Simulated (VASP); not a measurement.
# Fe (Im-3m) in VASP: single point with PBE

Aim: the single point of Fe with PBE.

Program: VASP 6.6.1. These are calculated values, not measurements. Logs are shortened: lines on timing, memory, paths and dates and some standing lists are left out, and cuts for length are marked.

## (1) The cell of the first run

It takes space group Im-3m (No. 229, cubic). The conventional cell has a = 2.830 Å, b = 2.830 Å, c = 2.830 Å, α = 90.00°, β = 90.00°, γ = 90.00°. Within 3.2 Å of Fe (site symmetry m-3m) lie 14 Fe at 2.45 to 2.83 Å.

## (2) Single point, PBE, collinear spin, ferromagnetic start

Contents of INCAR:

```
SYSTEM = Fe
PREC     = Accurate       ! precision mode
ENCUT    = 600            ! plane-wave cutoff, eV
EDIFF    = 1E-6           ! SCF threshold, eV
ISMEAR   = -1             ! smearing method
SIGMA    = 0.05           ! smearing width, eV
LREAL    = .FALSE.        ! projectors in reciprocal space
LASPH    = .TRUE.         ! aspherical terms in the spheres
NELM     = 200            ! most SCF steps
ALGO     = Normal         ! electronic algorithm
ISIF     = 2              ! what is computed and relaxed
LWAVE    = .FALSE.        ! write WAVECAR
LCHARG   = .TRUE.         ! write CHGCAR
ISPIN    = 2              ! spin polarisation
MAGMOM   = 2.2 2.2        ! initial moments
LORBIT   = 11             ! projections on sites
LMAXMIX  = 4              ! l up to which the mixer works
GGA      = PE             ! functional
LELF     = .TRUE.         ! ELF
LVHAR    = .TRUE.       
NBANDS   = 19             ! bands
GGA_COMPAT= .FALSE.
```

Contents of KPOINTS:

```
Automatic mesh
0
G
  6 6 6
  0 0 0
```

Contents of POSCAR:

```
Fe
1.0
    2.8300000000      0.0000000000      0.0000000000
    0.0000000000      2.8300000000      0.0000000000
    0.0000000000      0.0000000000      2.8300000000
Fe
2
Direct
    0.0000000000      0.0000000000      0.0000000000
    0.5000000000      0.5000000000      0.5000000000
```

Potentials or basis: VASP PAW PBE potentials, release 64 (Fe).

The run is started by

```console
> cat potpaw_PBE.64/Fe/POTCAR > POTCAR
> mpirun -np 1 vasp_std > vasp.out
```

OUTCAR:

```text
SYSTEM = Fe
   PREC = Accurate
   ENCUT = 600
   EDIFF = 1E-6
   ISMEAR = -1
   LREAL = .FALSE.
   LASPH = .TRUE.
   NELM = 200
   ISIF = 2
   ISPIN = 2
   LORBIT = 11
   GGA = PE

 ion  position               nearest neighbor table
   1  0.000  0.000  0.000-   2 2.45   2 2.45   2 2.45   2 2.45   2 2.45   2 2.45   2 2.45   2 2.45

   2  0.500  0.500  0.500-   1 2.45   1 2.45   1 2.45   1 2.45   1 2.45   1 2.45   1 2.45   1 2.45

  LATTYP: Found a simple cubic cell.
 ALAT       =     2.8300000000

  Lattice vectors:

 A1 = (   2.8300000000,   0.0000000000,   0.0000000000)
 A2 = (   0.0000000000,   2.8300000000,   0.0000000000)
 A3 = (   0.0000000000,   0.0000000000,   2.8300000000)

Analysis of symmetry for initial positions (statically):
=====================================================================
 Subroutine PRICEL returns following result:

  LATTYP: Found a body centered cubic cell.
 ALAT       =     2.8300000000

  Lattice vectors:

 A1 = (   1.4150000000,   1.4150000000,  -1.4150000000)
 A2 = (  -1.4150000000,   1.4150000000,   1.4150000000)
 A3 = (   1.4150000000,  -1.4150000000,   1.4150000000)

   2 primitive cells build up your supercell.

 Routine SETGRP: Setting up the symmetry group for a
 simple cubic supercell.

 Subroutine GETGRP returns: Found 48 space group operations
 (whereof 48 operations were pure point group operations)
 out of a pool of 48 trial point group operations.

The static configuration has the point symmetry O_h .

Analysis of symmetry for dynamics (positions and initial velocities):
=====================================================================
 Subroutine PRICEL returns following result:

  LATTYP: Found a body centered cubic cell.
 ALAT       =     2.8300000000

  Lattice vectors:

 A1 = (   1.4150000000,   1.4150000000,  -1.4150000000)
 A2 = (  -1.4150000000,   1.4150000000,   1.4150000000)
 A3 = (   1.4150000000,  -1.4150000000,   1.4150000000)

   2 primitive cells build up your supercell.

 Routine SETGRP: Setting up the symmetry group for a
 simple cubic supercell.

 Subroutine GETGRP returns: Found 48 space group operations
 (whereof 48 operations were pure point group operations)
 out of a pool of 48 trial point group operations.

The dynamic configuration has the point symmetry O_h .

Analysis of structural, dynamic, and magnetic symmetry:
=====================================================================
 Subroutine PRICEL returns following result:

  LATTYP: Found a body centered cubic cell.
 ALAT       =     2.8300000000

  Lattice vectors:

 A1 = (   1.4150000000,   1.4150000000,  -1.4150000000)
 A2 = (  -1.4150000000,   1.4150000000,   1.4150000000)
 A3 = (   1.4150000000,  -1.4150000000,   1.4150000000)

   2 primitive cells build up your supercell.

 Routine SETGRP: Setting up the symmetry group for a
 simple cubic supercell.

 Subroutine GETGRP returns: Found 48 space group operations
 (whereof 48 operations were pure point group operations)
 out of a pool of 48 trial point group operations.

The overall configuration has the point symmetry O_h .

 Subroutine INISYM returns: Found 48 space group operations
 (whereof 48 operations are pure point group operations),
 and found     2 'primitive' translations

----------------------------------------------------------------------------------------

                                     Primitive cell

  volume of cell :      11.3326

  direct lattice vectors                    reciprocal lattice vectors
     1.415000000  1.415000000 -1.415000000     0.353356890  0.353356890  0.000000000
    -1.415000000  1.415000000  1.415000000    -0.000000000  0.353356890  0.353356890
     1.415000000 -1.415000000  1.415000000     0.353356890  0.000000000  0.353356890

  length of vectors
     2.450851893  2.450851893  2.450851893     0.499722107  0.499722107  0.499722107

  position of ions in fractional coordinates (direct lattice)
     0.000000000  0.000000000  0.000000000

  ion indices of the primitive-cell ions
   primitive index   ion index
                 1           1

----------------------------------------------------------------------------------------

 KPOINTS: Automatic mesh

Automatic generation of k-mesh.
 Grid dimensions read from file:
 generate k-points for:    6    6    6

 Generating k-lattice:

  Cartesian coordinates                     Fractional coordinates (reciprocal lattice)
     0.058892815  0.000000000  0.000000000     0.166666667  0.000000000  0.000000000
     0.000000000  0.058892815  0.000000000     0.000000000  0.166666667  0.000000000
     0.000000000  0.000000000  0.058892815     0.000000000  0.000000000  0.166666667

  Length of vectors
     0.058892815  0.058892815  0.058892815

  Shift w.r.t. Gamma in fractional coordinates (k-lattice)
     0.000000000  0.000000000  0.000000000

 Subroutine IBZKPT returns following result:
 ===========================================

 Found     20 irreducible k-points:

 Following reciprocal coordinates:
            Coordinates               Weight
  0.000000  0.000000  0.000000      1.000000
  0.166667  0.000000  0.000000      6.000000
  0.333333  0.000000  0.000000      6.000000
  0.500000  0.000000  0.000000      3.000000
  0.166667  0.166667  0.000000     12.000000
  0.333333  0.166667  0.000000     24.000000
[... 12 lines left out ...]
  0.500000  0.500000  0.333333      6.000000
  0.500000  0.500000  0.500000      1.000000
   k-points           NKPTS =     20   k-points in BZ     NKDIM =     20   number of bands    NBANDS=     19
   number of dos      NEDOS =    301   number of ions     NIONS =      2
   total plane-waves  NPLWV =  13824
   dimension x,y,z NGX =    24 NGY =   24 NGZ =   24
   dimension x,y,z NGXF=    48 NGYF=   48 NGZF=   48
   ions per type =               2
   NGX,Y,Z   is equivalent  to a cutoff of  14.10, 14.10, 14.10 a.u.
   NGXF,Y,Z  is equivalent  to a cutoff of  28.20, 28.20, 28.20 a.u.
 SYSTEM =  Fe
   PREC   = accura    normal or accurate (medium, high low for compatibility)
   ISTART =      0    job   : 0-new  1-cont  2-samecut
   ICHARG =      2    charge: 1-file 2-atom 10-const
   ISPIN  =      2    spin polarized calculation?
   LNONCOLLINEAR =      F non collinear calculations
   LSORBIT =      F    spin-orbit coupling
   LASPH  =      T    aspherical Exc in radial PAW
   ENCUT  =  600.0 eV  44.10 Ry    6.64 a.u.   5.65  5.65  5.65*2*pi/ulx,y,z
   NELM   =    200;   NELMIN=  2; NELMDL= -5     # of ELM steps
   EDIFF  = 0.1E-05   stopping-criterion for ELM
   LREAL  =      F    real-space projection
   EDIFFG = 0.1E-04   stopping-criterion for IOM
   NSW    =      0    number of steps for IOM
   IBRION =     -1    ionic relax: 0-MD 1-quasi-New 2-CG
   NFREE  =      0    steps in history (QN), initial steepest desc. (CG)
   ISIF   =      2    stress and relaxation
   ISYM   =      2    0-nonsym 1-usesym 2-fastsym
   POTIM  = 0.5000    time-step for ionic-motion
   TEBEG  =    0.0;   TEEND  =   0.0 temperature during run
   PSTRESS=    0.0 pullay stress
   NELECT =      16.0000    total number of electrons
   NUPDOWN=      -1.0000    fix difference up-down
   EMIN   =  10.00;   EMAX   =-10.00  energy-range for DOS
   EFERMI =   0.00;   METHOD = LEGACY
   ISMEAR =    -1;   SIGMA  =   0.05  broadening in eV -4-tet -1-fermi 0-gaus
   EFERMI_NEDOS =   21; number of points for ismear=-14 and -15
   IALGO  =     38    algorithm
   IMIX   =      4    mixing-type and parameters
     AMIX     =   0.40;   BMIX     =  1.00
     AMIX_MAG =   1.60;   BMIX_MAG =  1.00
  volume/ion in A,a.u.               =      11.33        76.48
  Fermi-wavevector in a.u.,A,eV,Ry     =   1.457678  2.754613 28.910018  2.124826
  Thomas-Fermi vector in A             =   2.574452
   LORBIT       =     11    0 simple, 1 ext, 2 COOP (PROOUT), +10 PAW based schemes
   GGA     = PE    functional components
   LHFCALC =     F    Hartree Fock is set to
   AEXX    =    0.0000 exact exchange contribution
   IVDW    =     0    specifies the selected vdW correction
   LEPSILON=     F    determine dielectric tensor
   LRPA    =     F    only Hartree local field effects (RPA)
 spin polarized calculation
  energy-cutoff  :      600.00
  volume of cell :       22.67
 maximum number of plane-waves:       768
 NGX is ok and might be reduce to    24

 number of electron      16.0000014 magnetization       4.1981552

 Free energy of the ion-electron system (eV)
  ---------------------------------------------------
  ext. energy  EPLUGINS =         0.00000000
  ---------------------------------------------------
  free energy    TOTEN  =       -16.50172814 eV

  energy without entropy =      -16.49069637  energy(sigma->0) =      -16.49621225

 E-fermi :   5.8966     XC(G=0): -13.1297

 val. band max:        5.8495404527   @ k =   0.1667   0.0000   0.0000
 cond. band min:       5.9118687245   @ k =   0.3333   0.1667   0.0000
 fundamental gap:      0.0623282718
 Fermi energy:         5.8966079073

 spin component 1

 k-point     1 :       0.0000    0.0000    0.0000
  band No.  band energies     occupation
      1      -2.5761      1.00000
      2       1.0190      1.00000
      3       1.0190      1.00000
      4       3.5879      1.00000
      5       3.5879      1.00000
      6       3.5879      1.00000
[... 416 lines left out ...]
      5       2.6521      1.00000
      6       2.6521      1.00000
[... 11 lines left out ...]
     18      16.7557      0.00000
     19      44.9217      0.00000
 Fermi energy:         5.8966079073

 spin component 2

 k-point     1 :       0.0000    0.0000    0.0000
  band No.  band energies     occupation
      1      -2.4538      1.00000
      2       2.7832      1.00000
      3       2.7834      1.00000
      4       5.4153      0.99993
      5       5.4155      0.99993
      6       5.4155      0.99993
[... 417 lines left out ...]
      6       3.9692      1.00000
[... 11 lines left out ...]
     18      17.4443      0.00000
     19      44.6515      0.00000

------------------------ aborting loop because EDIFF is reached ----------------------------------------

  FORCE on cell =-STRESS in cart. coord.  units (eV):
  Direction    XX          YY          ZZ          XY          YZ          ZX
  --------------------------------------------------------------------------------------
  -------------------------------------------------------------------------------------
  Total       -0.2173994     -0.2173994     -0.2173994      0.0000000     -0.0000000      0.0000000
  in kB      -15.3677270    -15.3677270    -15.3677270      0.0000000     -0.0000000      0.0000000
  external PRESSURE =     -15.3677270 kB  Pullay stress =       0.0000000 kB

 VOLUME and BASIS-vectors are now :
 -----------------------------------------------------------------------------
  energy-cutoff  :      600.00
  volume of cell :       22.67
      direct lattice vectors                 reciprocal lattice vectors
     2.830000000  0.000000000  0.000000000     0.353356890  0.000000000  0.000000000
     0.000000000  2.830000000  0.000000000     0.000000000  0.353356890  0.000000000
     0.000000000  0.000000000  2.830000000     0.000000000  0.000000000  0.353356890

 POSITION                                       TOTAL-FORCE (eV/Angst)
 -----------------------------------------------------------------------------------
      0.00000      0.00000      0.00000         0.000000      0.000000      0.000000
      1.41500      1.41500      1.41500        -0.000000     -0.000000     -0.000000
 -----------------------------------------------------------------------------------
    total drift:                                0.000000      0.000000     -0.000000

  FREE ENERGIE OF THE ION-ELECTRON SYSTEM (eV)
  ---------------------------------------------------
  free  energy   TOTEN  =       -16.5017281435 eV

  energy  without entropy=      -16.4906963656  energy(sigma->0) =      -16.49621225

 total charge

# of ion       s       p       d       tot
------------------------------------------
    1        0.485   0.538   6.252   7.275
    2        0.485   0.538   6.252   7.275
--------------------------------------------------
tot          0.970   1.076  12.503  14.550

 magnetization (x)

# of ion       s       p       d       tot
------------------------------------------
    1       -0.017  -0.065   2.185   2.102
    2       -0.017  -0.065   2.185   2.102
--------------------------------------------------
tot         -0.034  -0.131   4.369   4.205
```

Wall time 27 s (1 thread of Intel Xeon 8481C, shared host); peak memory 0.15 GiB.

Results:

| Item | Value |
| --- | --- |
| Free energy | -16.5017 eV |
| Pressure | -1.5 GPa |
| Net moment | 4.20 μB per cell |
| Site moments | Fe +2.10 μB |
| Valence electrons inside the program's atomic spheres | Fe 7.28 |

Levels at points of the mesh, in eV from the Fermi level:
Spin up:
| k point | band 8 | band 9 | band 10 | band 11 | band 12 | band 13 |
| --- | --- | --- | --- | --- | --- | --- |
| (0.00, 0.00, 0.00) | -1.10 | 0.12 | 0.12 | 0.12 | 9.93 | 9.93 |
| (0.50, 0.00, 0.00) | -1.86 | -1.12 | -1.12 | 0.21 | 0.21 | 17.11 |
| (0.50, 0.50, 0.00) | -0.91 | 0.39 | 0.39 | 0.49 | 0.49 | 7.37 |
| (0.50, 0.50, 0.50) | -0.88 | -0.88 | -0.88 | 8.64 | 8.64 | 8.64 |
Spin down:
```
           k point  band 4  band 5  band 6  band 7  band 8  band 9
(0.00, 0.00, 0.00)   -0.48   -0.48   -0.48    1.58    1.59    2.22
(0.50, 0.00, 0.00)   -0.85   -0.10   -0.10   -0.10   -0.10    0.83
(0.50, 0.50, 0.00)   -1.77    0.56    0.56    1.44    1.44    1.84
(0.50, 0.50, 0.50)   -1.93   -1.93   -1.93    1.89    1.89    1.89
```

Caveat: the k points lie up to 0.37 Å⁻¹ apart.
